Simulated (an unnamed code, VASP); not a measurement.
## Ag: VASP and the unnamed code over several settings

```
Ag
1.0
     1.44298    0.83310    7.05758
    -1.44298    0.83310    7.05758
     0.00000   -1.66621    7.05758
Ag
3
Direct
  0.22228 0.22228 0.22228
  0.77772 0.77772 0.77772
  0.00000 0.00000 0.00000
```

Single points on this cell with VASP 6.6.1 and the unnamed code. Each row is one pair of runs. Alike in all rows: spin: off; k mesh: 10 × 10 × 10; smearing: fermi-dirac, width 0.05 eV.

```csv
level,"VASP's potentials, cutoff","unnamed code's potentials, cutoff","gap on the k mesh at the Fermi level (eV), VASP","gap on the k mesh at the Fermi level (eV), the unnamed code","pressure (GPa), VASP","pressure (GPa), the unnamed code"
LDA,"VASP PAW LDA potentials, release 64 (Ag), 520 eV","unnamed-code PAW, 420 eV",none,none,-6.2,-6.4
r2SCAN,"VASP PAW PBE potentials, release 64 (Ag), 520 eV","unnamed-code PAW, 500 eV",?,none,?,2.4
PBE,"VASP PAW PBE potentials, release 64 (Ag), 520 eV","unnamed-code PAW, 420 eV",none,none,5.5,5.7
```

Q: Fill in what VASP gave in row 2.

A: gap on the k mesh at the Fermi level (eV): none; pressure (GPa): 2.6.

VASP's potentials hold 33 valence electrons a cell and the unnamed code's 57, so a difference there can come from the potentials and not from the codes.

A gap of «none» marks a metal or a gap that the smearing closes.

Wall times: LDA single point in the unnamed code, 3.8 s on 2 threads. Between them, the runs used 1 to 2 threads of various AMD EPYC, Arm Neoverse and Intel Xeon processors. Each time covers all that its run computed. The hosts were shared, and the unnamed code was a development build.
